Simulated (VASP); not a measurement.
# MoSeS in VASP: single point with LDA

Aim: the single point of MoSeS with LDA.

Everything below comes from runs of VASP 6.6.1. Logs are shortened: lines on timing, memory, paths and dates and some standing lists are left out, and cuts for length are marked.

## 1. The cell of the first run

The cell holds a slab with vacuum, 3 atoms: a = 3.183 Å, b = 3.183 Å, c = 24.400 Å, α = 90.00°, β = 90.00°, γ = 120.00°.

## 2. Single point, LDA

Input file INCAR:

```
  ALGO = Normal
  DIPOL = 0.5 0.5 0.369
  EDIFF = 1E-6
  ENCUT = 400
  GGA = CA
  GGA_COMPAT = False
  IDIPOL = 3
  ISIF = 2
  ISMEAR = 0
  LASPH = True
  LCHARG = False
  LDIPOL = True
  LREAL = False
  LWAVE = False
  NBANDS = 20
  NELM = 120
  NELMDL = -8
  PREC = Accurate
  SIGMA = 0.04
```

Input file KPOINTS:

```
k-points
0
Gamma
  12 12 1
```

Input file POSCAR:

```
MoSeS
1.0
    3.1834688577      0.0000000000      0.0000000000
   -1.5917344288      2.7569649029      0.0000000000
    0.0000000000      0.0000000000     24.4000000000
S Mo Se
1 1 1
Direct
    0.6666666667      0.3333333333      0.3044893620
    0.3333333333      0.6666666667      0.3667154742
    0.6666666667      0.3333333333      0.4359739809
```

Potentials or basis: VASP PAW LDA potentials, release 64 (S, Mo_sv, Se).

Run with:

```sh
> cat potpaw_LDA.64/S/POTCAR potpaw_LDA.64/Mo_sv/POTCAR potpaw_LDA.64/Se/POTCAR > POTCAR
> mpirun -np 1 vasp_std > vasp.out
```

OUTCAR:

```text
EDIFF = 1E-6
   ENCUT = 400
   GGA = CA
   ISIF = 2
   ISMEAR = 0
   LASPH = True
   LREAL = False
   NELM = 120
   NELMDL = -8
   PREC = Accurate

 ion  position               nearest neighbor table
   1  0.667  0.333  0.304-   2 2.38   2 2.38   2 2.38
   2  0.333  0.667  0.367-   1 2.38   1 2.38   1 2.38   3 2.50   3 2.50   3 2.50
   3  0.667  0.333  0.436-   2 2.50   2 2.50   2 2.50

  LATTYP: Found a hexagonal cell.
 ALAT       =     3.1834688577
 C/A-ratio  =     7.6645951604

  Lattice vectors:

 A1 = (   3.1834688577,   0.0000000000,   0.0000000000)
 A2 = (  -1.5917344288,   2.7569649029,   0.0000000000)
 A3 = (   0.0000000000,   0.0000000000,  24.4000000000)

Analysis of symmetry for initial positions (statically):
=====================================================================
 Subroutine PRICEL returns:
 Original cell was already a primitive cell.

 Routine SETGRP: Setting up the symmetry group for a
 hexagonal supercell.

 Subroutine GETGRP returns: Found  6 space group operations
 (whereof  6 operations were pure point group operations)
 out of a pool of 24 trial point group operations.

The static configuration has the point symmetry C_3v.

Analysis of symmetry for dynamics (positions and initial velocities):
=====================================================================
 Subroutine PRICEL returns:
 Original cell was already a primitive cell.

 Routine SETGRP: Setting up the symmetry group for a
 hexagonal supercell.

 Subroutine GETGRP returns: Found  6 space group operations
 (whereof  6 operations were pure point group operations)
 out of a pool of 24 trial point group operations.

The dynamic configuration has the point symmetry C_3v.

 Subroutine INISYM returns: Found  6 space group operations
 (whereof  6 operations are pure point group operations),
 and found     1 'primitive' translations

----------------------------------------------------------------------------------------

                                     Primitive cell

  volume of cell :     214.1518

  direct lattice vectors                    reciprocal lattice vectors
     3.183468858  0.000000000  0.000000000     0.314122752  0.181358856  0.000000000
    -1.591734429  2.756964903  0.000000000     0.000000000  0.362717711  0.000000000
     0.000000000  0.000000000 24.400000000     0.000000000  0.000000000  0.040983607

  length of vectors
     3.183468858  3.183468858 24.400000000     0.362717711  0.362717711  0.040983607

  position of ions in fractional coordinates (direct lattice)
     0.666666667  0.333333333  0.304489362
     0.333333333  0.666666667  0.366715474
     0.666666667  0.333333333  0.435973981

  ion indices of the primitive-cell ions
   primitive index   ion index
                 1           1
                 2           2
                 3           3

----------------------------------------------------------------------------------------

 KPOINTS: k-points

Automatic generation of k-mesh.
 Grid dimensions read from file:
 generate k-points for:   12   12    1

 Generating k-lattice:

  Cartesian coordinates                     Fractional coordinates (reciprocal lattice)
     0.026176896  0.015113238  0.000000000     0.083333333  0.000000000  0.000000000
     0.000000000  0.030226476  0.000000000     0.000000000  0.083333333  0.000000000
     0.000000000  0.000000000  0.040983607     0.000000000  0.000000000  1.000000000

  Length of vectors
     0.030226476  0.030226476  0.040983607

  Shift w.r.t. Gamma in fractional coordinates (k-lattice)
     0.000000000  0.000000000  0.000000000

 Subroutine IBZKPT returns following result:
 ===========================================

 Found     19 irreducible k-points:

 Following reciprocal coordinates:
            Coordinates               Weight
  0.000000  0.000000  0.000000      1.000000
  0.083333  0.000000  0.000000      6.000000
  0.166667  0.000000  0.000000      6.000000
  0.250000  0.000000  0.000000      6.000000
  0.333333  0.000000  0.000000      6.000000
  0.416667  0.000000  0.000000      6.000000
[... 11 lines left out ...]
  0.333333  0.250000  0.000000     12.000000
  0.333333  0.333333  0.000000      2.000000
   k-points           NKPTS =     19   k-points in BZ     NKDIM =     19   number of bands    NBANDS=     20
   number of dos      NEDOS =    301   number of ions     NIONS =      3
   total plane-waves  NPLWV =  92160
   dimension x,y,z NGX =    24 NGY =   24 NGZ =  160
   dimension x,y,z NGXF=    48 NGYF=   48 NGZF=  320
   ions per type =               1   1   1
   NGX,Y,Z   is equivalent  to a cutoff of  12.53, 12.53, 10.90 a.u.
   NGXF,Y,Z  is equivalent  to a cutoff of  25.07, 25.07, 21.80 a.u.
 SYSTEM =  unknown system
   PREC   = accura    normal or accurate (medium, high low for compatibility)
   ISTART =      0    job   : 0-new  1-cont  2-samecut
   ICHARG =      2    charge: 1-file 2-atom 10-const
   ISPIN  =      1    spin polarized calculation?
   LNONCOLLINEAR =      F non collinear calculations
   LSORBIT =      F    spin-orbit coupling
   LASPH  =      T    aspherical Exc in radial PAW
   ENCUT  =  400.0 eV  29.40 Ry    5.42 a.u.   5.19  5.19 39.79*2*pi/ulx,y,z
   NELM   =    120;   NELMIN=  2; NELMDL= -8     # of ELM steps
   EDIFF  = 0.1E-05   stopping-criterion for ELM
   LREAL  =      F    real-space projection
   EDIFFG = 0.1E-04   stopping-criterion for IOM
   NSW    =      0    number of steps for IOM
   IBRION =     -1    ionic relax: 0-MD 1-quasi-New 2-CG
   NFREE  =      0    steps in history (QN), initial steepest desc. (CG)
   ISIF   =      2    stress and relaxation
   ISYM   =      2    0-nonsym 1-usesym 2-fastsym
   POTIM  = 0.5000    time-step for ionic-motion
   TEBEG  =    0.0;   TEEND  =   0.0 temperature during run
   PSTRESS=    0.0 pullay stress
   NELECT =      26.0000    total number of electrons
   NUPDOWN=      -1.0000    fix difference up-down
   EMIN   =  10.00;   EMAX   =-10.00  energy-range for DOS
   EFERMI =   0.00;   METHOD = LEGACY
   ISMEAR =     0;   SIGMA  =   0.04  broadening in eV -4-tet -1-fermi 0-gaus
   EFERMI_NEDOS =   21; number of points for ismear=-14 and -15
   IALGO  =     38    algorithm
   IMIX   =      4    mixing-type and parameters
     AMIX     =   0.40;   BMIX     =  1.00
     AMIX_MAG =   1.60;   BMIX_MAG =  1.00
  volume/ion in A,a.u.               =      71.38       481.72
  Fermi-wavevector in a.u.,A,eV,Ry     =   0.810635  1.531878  8.940786  0.657129
  Thomas-Fermi vector in A             =   1.919847
   LORBIT       =      0    0 simple, 1 ext, 2 COOP (PROOUT), +10 PAW based schemes
   GGA     = CA    functional components
   LHFCALC =     F    Hartree Fock is set to
   AEXX    =    0.0000 exact exchange contribution
   IVDW    =     0    specifies the selected vdW correction
   LEPSILON=     F    determine dielectric tensor
   LRPA    =     F    only Hartree local field effects (RPA)
 non-spin polarized calculation
 Gauss-broadening in eV      SIGMA  =   0.04
  energy-cutoff  :      400.00
  volume of cell :      214.15
 maximum number of plane-waves:      3914
 NGX is ok and might be reduce to    24
   NGX = 11   NGY = 11   NGZ = 79

 dipolmoment           0.000000      0.000000      0.000014 electrons x Angstroem

 number of electron      25.9999999 magnetization

 dipolmoment           0.000000      0.000000     -0.033860 electrons x Angstroem

 Free energy of the ion-electron system (eV)
  ---------------------------------------------------
  ext. energy  EPLUGINS =         0.00000000
  ---------------------------------------------------
  free energy    TOTEN  =       -23.41218880 eV

  energy without entropy =      -23.41218880  energy(sigma->0) =      -23.41218880

 E-fermi :  -2.2692     XC(G=0):  -3.3202

 val. band max:       -2.6479532341   @ k =   0.3333   0.3333   0.0000
 cond. band min:      -0.8957900964   @ k =   0.3333   0.3333   0.0000
 fundamental gap:      1.7521631377
 Fermi energy:        -2.2691528759

 k-point     1 :       0.0000    0.0000    0.0000
  band No.  band energies     occupation
      1     -63.0111      2.00000
      2     -37.4118      2.00000
      3     -37.1413      2.00000
      4     -37.1413      2.00000
      5     -17.0723      2.00000
      6     -15.6394      2.00000
[... 12 lines left out ...]
     19       3.1349      0.00000
     20       3.2543      0.00000

 k-point     2 :       0.0833    0.0000    0.0000
  band No.  band energies     occupation
      1     -63.0085      2.00000
      2     -37.4064      2.00000
      3     -37.1677      2.00000
      4     -37.1473      2.00000
      5     -16.9656      2.00000
      6     -15.5872      2.00000
[... 12 lines left out ...]
     19       3.3034      0.00000
     20       3.4133      0.00000

 k-point     3 :       0.1667    0.0000    0.0000
  band No.  band energies     occupation
      1     -63.0013      2.00000
      2     -37.3917      2.00000
      3     -37.2395      2.00000
      4     -37.1636      2.00000
      5     -16.6603      2.00000
      6     -15.4384      2.00000
[... 12 lines left out ...]
     19       3.7032      0.00000
     20       3.8338      0.00000

 k-point     4 :       0.2500    0.0000    0.0000
  band No.  band energies     occupation
      1     -62.9915      2.00000
      2     -37.3716      2.00000
      3     -37.3362      2.00000
      4     -37.1859      2.00000
      5     -16.2032      2.00000
      6     -15.2182      2.00000
[... 314 lines left out ...]
 k-point    18 :       0.3333    0.2500    0.0000
  band No.  band energies     occupation
      1     -62.9683      2.00000
      2     -37.4595      2.00000
      3     -37.3413      2.00000
      4     -37.3237      2.00000
      5     -14.8678      2.00000
      6     -14.5287      2.00000
[... 12 lines left out ...]
     19       5.3537      0.00000
     20       6.3986      0.00000

 k-point    19 :       0.3333    0.3333    0.0000
  band No.  band energies     occupation
      1     -62.9670      2.00000
      2     -37.4310      2.00000
      3     -37.3857      2.00000
      4     -37.3210      2.00000
      5     -14.7852      2.00000
      6     -14.4727      2.00000
[... 12 lines left out ...]
     19       4.5480      0.00000
     20       6.7438      0.00000

------------------------ aborting loop because EDIFF is reached ----------------------------------------

 vacuum level on the upper side and lower side of the slab       (xc-potential included)        -0.348         0.332

  FORCE on cell =-STRESS in cart. coord.  units (eV):
  Direction    XX          YY          ZZ          XY          YZ          ZX
  --------------------------------------------------------------------------------------
  -------------------------------------------------------------------------------------
  Total       -0.0271289     -0.0271289      0.0433042     -0.0000000      0.0000000      0.0000000
  in kB       -0.2029650     -0.2029650      0.3239806     -0.0000000      0.0000000      0.0000000
  external PRESSURE =      -0.0273165 kB  Pullay stress =       0.0000000 kB

 VOLUME and BASIS-vectors are now :
 -----------------------------------------------------------------------------
  energy-cutoff  :      400.00
  volume of cell :      214.15
      direct lattice vectors                 reciprocal lattice vectors
     3.183468858  0.000000000  0.000000000     0.314122752  0.181358856  0.000000000
    -1.591734429  2.756964903  0.000000000     0.000000000  0.362717711  0.000000000
     0.000000000  0.000000000 24.400000000     0.000000000  0.000000000  0.040983607

 POSITION                                       TOTAL-FORCE (eV/Angst)
 -----------------------------------------------------------------------------------
      1.59173      0.91899      7.42954         0.000000     -0.000000     -0.013411
     -0.00000      1.83798      8.94786        -0.000000      0.000000     -0.056182
      1.59173      0.91899     10.63777        -0.000000     -0.000000      0.069594
 -----------------------------------------------------------------------------------
    total drift:                                0.000000      0.000000     -0.000429

  FREE ENERGIE OF THE ION-ELECTRON SYSTEM (eV)
  ---------------------------------------------------
  free  energy   TOTEN  =       -23.4121888015 eV

  energy  without entropy=      -23.4121888015  energy(sigma->0) =      -23.41218880

 vacuum level on the upper side and lower side of the slab         2.884         3.584
```

Wall time 3 min (1 thread of Intel Xeon 8259CL, shared host); peak memory 0.26 GiB.

What came out:

* Free energy: -23.4122 eV
* Largest force: 0.070 eV/Å
* Band gap on the k mesh: 1.75 eV

Forces in eV/Å, atoms in the order of the input:
```
S    0.000  0.000 -0.013
Mo   0.000  0.000 -0.056
Se   0.000  0.000  0.070
```
